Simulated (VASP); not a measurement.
# C in VASP: single point with r2SCAN+rVV10

Aim: the single point of C with r2SCAN+rVV10.

Everything below comes from runs of VASP 6.6.1. Logs are shortened: lines on timing, memory, paths and dates and some standing lists are left out, and cuts for length are marked.

**1. The cell of the first run**

The cell holds a sheet with vacuum, 2 atoms: a = 2.455 Å, b = 2.455 Å, c = 23.800 Å, α = 90.00°, β = 90.00°, γ = 120.00°.

**2. Single point, r2SCAN+rVV10**

File POSCAR:

```
C
1.0
    2.4551589998      0.0000000000      0.0000000000
   -1.2275794999      2.1262300641      0.0000000000
    0.0000000000      0.0000000000     23.8000000000
C
2
Direct
    0.3333333333      0.6666666667      0.2941176471
    0.6666666667      0.3333333333      0.2941176471
```

File INCAR.step1:

```
PREC = Accurate
ENCUT = 580
ISMEAR = 0
SIGMA = 0.03
LREAL = False
LASPH = True
NELM = 120
LDIPOL = True
IDIPOL = 3
DIPOL = 0.5 0.5 0.294
NBANDS = 11
GGA = PE
ALGO = Normal
EDIFF = 1E-5
LWAVE = True
LCHARG = False
GGA_COMPAT = False
NELMDL = -8
```

File INCAR.step2:

```
PREC = Accurate
ENCUT = 580
EDIFF = 1E-6
ISMEAR = 0
SIGMA = 0.03
LREAL = False
LASPH = True
NELM = 120
ALGO = Normal
ISIF = 2
LWAVE = False
LCHARG = False
LDIPOL = True
IDIPOL = 3
DIPOL = 0.5 0.5 0.294
METAGGA = R2SCAN
LMIXTAU = True
LUSE_VDW = True
IVDW_NL = 2
BPARAM = 11.95
CPARAM = 0.0093
NBANDS = 11
ISTART = 1
GGA_COMPAT = False
```

File KPOINTS:

```
regular mesh
0
Gamma
  18 18 1
```

Potentials or basis: VASP PAW PBE potentials, release 64 (C).

Launch:

```console
cat potpaw_PBE.64/C/POTCAR > POTCAR
cp INCAR.step1 INCAR
mpirun -np 1 vasp_std > vasp.out
cp INCAR.step2 INCAR
mpirun -np 1 vasp_std > vasp.out
```

OUTCAR:

```text
PREC = Accurate
   ENCUT = 580
   EDIFF = 1E-6
   ISMEAR = 0
   LREAL = False
   LASPH = True
   NELM = 120
   ISIF = 2
   METAGGA = R2SCAN
   IVDW_NL = 2
   BPARAM = 11.95
   ISTART = 1

 ion  position               nearest neighbor table
   1  0.333  0.667  0.294-   2 1.42   2 1.42   2 1.42
   2  0.667  0.333  0.294-   1 1.42   1 1.42   1 1.42

  LATTYP: Found a hexagonal cell.
 ALAT       =     2.4551589998
 C/A-ratio  =     9.6938731878

  Lattice vectors:

 A1 = (   2.4551589998,   0.0000000000,   0.0000000000)
 A2 = (  -1.2275794999,   2.1262300641,   0.0000000000)
 A3 = (   0.0000000000,   0.0000000000,  23.8000000000)

Analysis of symmetry for initial positions (statically):
=====================================================================
 Subroutine PRICEL returns:
 Original cell was already a primitive cell.

 Routine SETGRP: Setting up the symmetry group for a
 hexagonal supercell.

 Subroutine GETGRP returns: Found 24 space group operations
 (whereof 12 operations were pure point group operations)
 out of a pool of 24 trial point group operations.

The static configuration has the point symmetry C_6v.
 The point group associated with its full space group is D_6h.

Analysis of symmetry for dynamics (positions and initial velocities):
=====================================================================
 Subroutine PRICEL returns:
 Original cell was already a primitive cell.

 Routine SETGRP: Setting up the symmetry group for a
 hexagonal supercell.

 Subroutine GETGRP returns: Found 24 space group operations
 (whereof 12 operations were pure point group operations)
 out of a pool of 24 trial point group operations.

The dynamic configuration has the point symmetry C_6v.
 The point group associated with its full space group is D_6h.

 Subroutine INISYM returns: Found 24 space group operations
 (whereof 12 operations are pure point group operations),
 and found     1 'primitive' translations

----------------------------------------------------------------------------------------

                                     Primitive cell

  volume of cell :     124.2415

  direct lattice vectors                    reciprocal lattice vectors
     2.455159000  0.000000000  0.000000000     0.407305596  0.235157996  0.000000000
    -1.227579500  2.126230064  0.000000000     0.000000000  0.470315991  0.000000000
     0.000000000  0.000000000 23.800000000     0.000000000  0.000000000  0.042016807

  length of vectors
     2.455159000  2.455159000 23.800000000     0.470315991  0.470315991  0.042016807

  position of ions in fractional coordinates (direct lattice)
     0.333333333  0.666666667  0.294117647
     0.666666667  0.333333333  0.294117647

  ion indices of the primitive-cell ions
   primitive index   ion index
                 1           1
                 2           2

----------------------------------------------------------------------------------------

 KPOINTS: regular mesh

Automatic generation of k-mesh.
 Grid dimensions read from file:
 generate k-points for:   18   18    1

 Generating k-lattice:

  Cartesian coordinates                     Fractional coordinates (reciprocal lattice)
     0.022628089  0.013064333  0.000000000     0.055555556  0.000000000  0.000000000
     0.000000000  0.026128666  0.000000000     0.000000000  0.055555556  0.000000000
     0.000000000  0.000000000  0.042016807     0.000000000  0.000000000  1.000000000

  Length of vectors
     0.026128666  0.026128666  0.042016807

  Shift w.r.t. Gamma in fractional coordinates (k-lattice)
     0.000000000  0.000000000  0.000000000

 Subroutine IBZKPT returns following result:
 ===========================================

 Found     37 irreducible k-points:

 Following reciprocal coordinates:
            Coordinates               Weight
  0.000000  0.000000  0.000000      1.000000
  0.055556  0.000000  0.000000      6.000000
  0.111111  0.000000  0.000000      6.000000
  0.166667  0.000000  0.000000      6.000000
  0.222222  0.000000  0.000000      6.000000
  0.277778  0.000000  0.000000      6.000000
[... 16 lines left out ...]
  0.333333  0.111111  0.000000     12.000000
  0.388889  0.111111  0.000000     12.000000
 [... further k-points ...]
   k-points           NKPTS =     37   k-points in BZ     NKDIM =     37   number of bands    NBANDS=     11
   number of dos      NEDOS =    301   number of ions     NIONS =      2
   total plane-waves  NPLWV =  76800
   dimension x,y,z NGX =    20 NGY =   20 NGZ =  192
   dimension x,y,z NGXF=    40 NGYF=   40 NGZF=  384
   ions per type =               2
   NGX,Y,Z   is equivalent  to a cutoff of  13.54, 13.54, 13.41 a.u.
   NGXF,Y,Z  is equivalent  to a cutoff of  27.09, 27.09, 26.82 a.u.
 SYSTEM =  unknown system
   PREC   = accura    normal or accurate (medium, high low for compatibility)
   ISTART =      1    job   : 0-new  1-cont  2-samecut
   ICHARG =      0    charge: 1-file 2-atom 10-const
   ISPIN  =      1    spin polarized calculation?
   LNONCOLLINEAR =      F non collinear calculations
   LSORBIT =      F    spin-orbit coupling
   LASPH  =      T    aspherical Exc in radial PAW
   ENCUT  =  580.0 eV  42.63 Ry    6.53 a.u.   4.82  4.82 46.74*2*pi/ulx,y,z
   NELM   =    120;   NELMIN=  2; NELMDL=  0     # of ELM steps
   EDIFF  = 0.1E-05   stopping-criterion for ELM
   LREAL  =      F    real-space projection
   EDIFFG = 0.1E-04   stopping-criterion for IOM
   NSW    =      0    number of steps for IOM
   IBRION =     -1    ionic relax: 0-MD 1-quasi-New 2-CG
   NFREE  =      0    steps in history (QN), initial steepest desc. (CG)
   ISIF   =      2    stress and relaxation
   ISYM   =      2    0-nonsym 1-usesym 2-fastsym
   POTIM  = 0.5000    time-step for ionic-motion
   TEBEG  =    0.0;   TEEND  =   0.0 temperature during run
   PSTRESS=    0.0 pullay stress
   NELECT =       8.0000    total number of electrons
   NUPDOWN=      -1.0000    fix difference up-down
   EMIN   =  10.00;   EMAX   =-10.00  energy-range for DOS
   EFERMI =   0.00;   METHOD = LEGACY
   ISMEAR =     0;   SIGMA  =   0.03  broadening in eV -4-tet -1-fermi 0-gaus
   EFERMI_NEDOS =   21; number of points for ismear=-14 and -15
   IALGO  =     38    algorithm
   IMIX   =      4    mixing-type and parameters
     AMIX     =   0.40;   BMIX     =  1.00
     AMIX_MAG =   1.60;   BMIX_MAG =  1.00
  volume/ion in A,a.u.               =      62.12       419.21
  Fermi-wavevector in a.u.,A,eV,Ry     =   0.656169  1.239980  5.858099  0.430558
  Thomas-Fermi vector in A             =   1.727276
   LORBIT       =      0    0 simple, 1 ext, 2 COOP (PROOUT), +10 PAW based schemes
   METAGGA = R2SCAN    functional components
   LHFCALC =     F    Hartree Fock is set to
   AEXX    =    0.0000 exact exchange contribution
   IVDW_NL    =     2    kernel type
   BPARAM     =11.9500
   IVDW    =     0    specifies the selected vdW correction
   LEPSILON=     F    determine dielectric tensor
   LRPA    =     F    only Hartree local field effects (RPA)
 non-spin polarized calculation
 Gauss-broadening in eV      SIGMA  =   0.03
  energy-cutoff  :      580.00
  volume of cell :      124.24
 maximum number of plane-waves:      3981
 NGX is ok and might be reduce to    20

 dipolmoment           0.000000      0.000000      0.000005 electrons x Angstroem

 number of electron       7.9999999 magnetization

 dipolmoment           0.000000      0.000000     -0.000006 electrons x Angstroem

 Free energy of the ion-electron system (eV)
  ---------------------------------------------------
  ext. energy  EPLUGINS =         0.00000000
  ---------------------------------------------------
  free energy    TOTEN  =       -19.59809119 eV

  energy without entropy =      -19.59788223  energy(sigma->0) =      -19.59798671

 E-fermi :  -2.9933     XC(G=0):  -1.8231

 val. band max:       -2.9932959590   @ k =   0.3333   0.3333   0.0000
 cond. band min:      -2.9932954015   @ k =   0.3333   0.3333   0.0000
 fundamental gap:      0.0000005575
 Fermi energy:        -2.9932956802

 k-point     1 :       0.0000    0.0000    0.0000
  band No.  band energies     occupation
      1     -23.8714      2.00000
      2     -11.1531      2.00000
      3      -6.2260      2.00000
      4      -6.2260      2.00000
      5       0.5719      0.00000
      6       1.3140      0.00000
      7       1.4067      0.00000
      8       2.0909      0.00000
      9       2.3807      0.00000
     10       3.5558      0.00000
     11       3.9834      0.00000

 k-point     2 :       0.0556    0.0000    0.0000
  band No.  band energies     occupation
      1     -23.7937      2.00000
      2     -11.0602      2.00000
      3      -6.5488      2.00000
      4      -6.3946      2.00000
      5       0.6729      0.00000
      6       1.4159      0.00000
      7       1.5093      0.00000
      8       2.1929      0.00000
      9       2.4827      0.00000
     10       3.6574      0.00000
     11       4.0844      0.00000

 k-point     3 :       0.1111    0.0000    0.0000
  band No.  band energies     occupation
      1     -23.5611      2.00000
      2     -10.7826      2.00000
      3      -7.4330      2.00000
      4      -6.8417      2.00000
      5       0.9760      0.00000
      6       1.7213      0.00000
      7       1.8171      0.00000
      8       2.4988      0.00000
      9       2.7889      0.00000
     10       3.9620      0.00000
     11       4.3874      0.00000
[... 267 lines left out ...]
 k-point    23 :       0.3333    0.1111    0.0000
  band No.  band energies     occupation
      1     -19.9428      2.00000
      2     -14.6819      2.00000
      3     -10.4829      2.00000
      4      -6.6776      2.00000
      5       0.5882      0.00000
      6       5.7863      0.00000
      7       6.2886      0.00000
      8       6.5749      0.00000
      9       6.7426      0.00000
     10       7.3669      0.00000
     11       7.6944      0.00000

 k-point    24 :       0.3889    0.1111    0.0000
  band No.  band energies     occupation
      1     -18.8966      2.00000
      2     -16.0481      2.00000
      3     -10.7224      2.00000
      4      -5.7179      2.00000
      5      -0.6950      0.00000
      6       6.1352      0.00000
      7       7.3157      0.00000
      8       8.0493      0.00000
      9       8.2790      0.00000
     10       8.8590      0.00000
     11       9.2169      0.00000

 [... further k-points ...]

------------------------ aborting loop because EDIFF is reached ----------------------------------------

 vacuum level on the upper side and lower side of the slab       (xc-potential included)        -0.057        -0.078

  FORCE on cell =-STRESS in cart. coord.  units (eV):
  Direction    XX          YY          ZZ          XY          YZ          ZX
  --------------------------------------------------------------------------------------
  -------------------------------------------------------------------------------------
  Total        0.0839640      0.0839640     -0.0385012     -0.0000000      0.0000000      0.0000000
  in kB        1.0827721      1.0827721     -0.4964989     -0.0000000      0.0000000      0.0000000
  external PRESSURE =       0.5563484 kB  Pullay stress =       0.0000000 kB

 VOLUME and BASIS-vectors are now :
 -----------------------------------------------------------------------------
  energy-cutoff  :      580.00
  volume of cell :      124.24
      direct lattice vectors                 reciprocal lattice vectors
     2.455159000  0.000000000  0.000000000     0.407305596  0.235157996  0.000000000
    -1.227579500  2.126230064  0.000000000     0.000000000  0.470315991  0.000000000
     0.000000000  0.000000000 23.800000000     0.000000000  0.000000000  0.042016807

 POSITION                                       TOTAL-FORCE (eV/Angst)
 -----------------------------------------------------------------------------------
     -0.00000      1.41749      7.00000        -0.000000      0.000000      0.000000
      1.22758      0.70874      7.00000         0.000000      0.000000     -0.000000
 -----------------------------------------------------------------------------------
    total drift:                                0.000000      0.000000     -0.000079

  FREE ENERGIE OF THE ION-ELECTRON SYSTEM (eV)
  ---------------------------------------------------
  free  energy   TOTEN  =       -19.5980911933 eV

  energy  without entropy=      -19.5978822342  energy(sigma->0) =      -19.59798671

 vacuum level on the upper side and lower side of the slab         1.243         1.277
```

It took 6.5 min on 1 thread of Intel Xeon (Emerald Rapids), shared host; peak memory 0.57 GiB.

Results:

* Free energy: -19.5981 eV
* Band gap on the k mesh: zero (filled and empty bands touch)

Levels at points of the mesh, in eV from the Fermi level:
```csv
k point,band 1,band 2,band 3,band 4,band 5,band 6,band 7,band 8,band 9
"(0.00, 0.00, 0.00)",-20.88,-8.16,-3.23,-3.23,3.57,4.31,4.40,5.08,5.37
"(0.50, 0.00, 0.00)",-15.34,-14.12,-6.85,-2.54,1.80,7.77,11.65,11.73,12.40
```

Caveat: the PAW data sets were made with another functional, which shifts forces and pressure a little.
